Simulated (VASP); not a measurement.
Here is a VASP 6.6.1 calculation.

File POSCAR:

```
InSb
1.0
    7.5379524539      0.0000000000      0.0000000000
    0.0000000000      7.5379524539      0.0000000000
    0.0000000000      0.0000000000      7.5379524539
In Sb
8 8
Direct
    0.0086612380     -0.0106929568     -0.0003202461
    0.0049750911     -0.0044245437      0.5089607587
    0.0039903409      0.4955918763      0.0237260716
    0.0014166977      0.4788279075      0.4951522344
    0.5037873379      0.0032730374     -0.0175194790
    0.4913643357     -0.0309724692      0.4869611506
    0.4910911846      0.5194800609     -0.0066706444
    0.4875131572      0.4854980212      0.4932611373
    0.2495319533      0.2569543934      0.2371269932
    0.2572540769      0.2745792060      0.7664305440
    0.2432827762      0.7549633717      0.2402078033
    0.2529775840      0.7407420031      0.7415256377
    0.7588950759      0.2705040941      0.2430346982
    0.7503475293      0.2529332749      0.7587185028
    0.7596968852      0.7464076000      0.2663661004
    0.7348041837      0.7627193240      0.7621008537
```

INCAR.step1

```
  PREC = Accurate
  ENCUT = 520
  ISMEAR = -1
  SIGMA = 0.039
  LREAL = Auto
  LASPH = T
  NELM = 60
  NBANDS = 86
  GGA = PE
  ALGO = Normal
  EDIFF = 1E-4
  LWAVE = T
  LCHARG = F
```

The input INCAR.step2:

```
  PREC = Accurate
  ENCUT = 520
  EDIFF = 1E-6
  ISMEAR = -1
  SIGMA = 0.039
  LREAL = Auto
  LASPH = T
  NELM = 60
  ALGO = Normal
  ISIF = 2
  LWAVE = F
  LCHARG = T
  METAGGA = R2SCAN
  LMIXTAU = T
  LELF = T
  LVHAR = T
  NBANDS = 86
  ISTART = 1
```

The input KPOINTS:

```
Automatic mesh
0
Gamma
  2 2 2
```

Potentials or basis: VASP PAW PBE potentials, release 64 (In_d, Sb).

Run with:

```bash
$ cat potpaw_PBE.64/In_d/POTCAR potpaw_PBE.64/Sb/POTCAR > POTCAR
$ cp INCAR.step1 INCAR
$ mpirun -np 1 vasp_std > vasp.out
$ cp INCAR.step2 INCAR
$ mpirun -np 1 vasp_std > vasp.out
```

Q: Predict the largest force.

A: 0.707 eV/Å.

Q: What does it give for the pressure?

A: 0.6 GPa.

Q: Estimate the band gap on the k mesh.

A: Zero (band 72 reaches 8.88 eV, above the bottom of band 73 at 7.76 eV).

Forces on the atoms (eV/Å):
```
In  -0.083  0.136 -0.082
In   0.002  0.194  0.011
In  -0.151  0.305 -0.620
In   0.050  0.272  0.384
In  -0.173  0.231  0.382
In   0.047  0.408 -0.035
In   0.300 -0.030  0.339
In   0.205 -0.017 -0.075
Sb   0.327 -0.311  0.224
Sb  -0.208 -0.352 -0.066
Sb   0.210 -0.158 -0.157
Sb  -0.486  0.028  0.014
Sb  -0.426 -0.432 -0.150
Sb   0.120  0.195 -0.096
Sb  -0.136 -0.021 -0.138
Sb   0.400 -0.448  0.064
```

Caveat: the k points lie up to 0.42 Å⁻¹ apart; the PAW data sets were made with another functional, which shifts forces and pressure a little; spin-orbit coupling is left out, which moves the levels of the heavy elements.

The r2SCAN single point behind this (16 atoms in its input) took 13 min on one MPI rank of AMD EPYC 9R45 (Zen 5). The host was shared with other jobs.
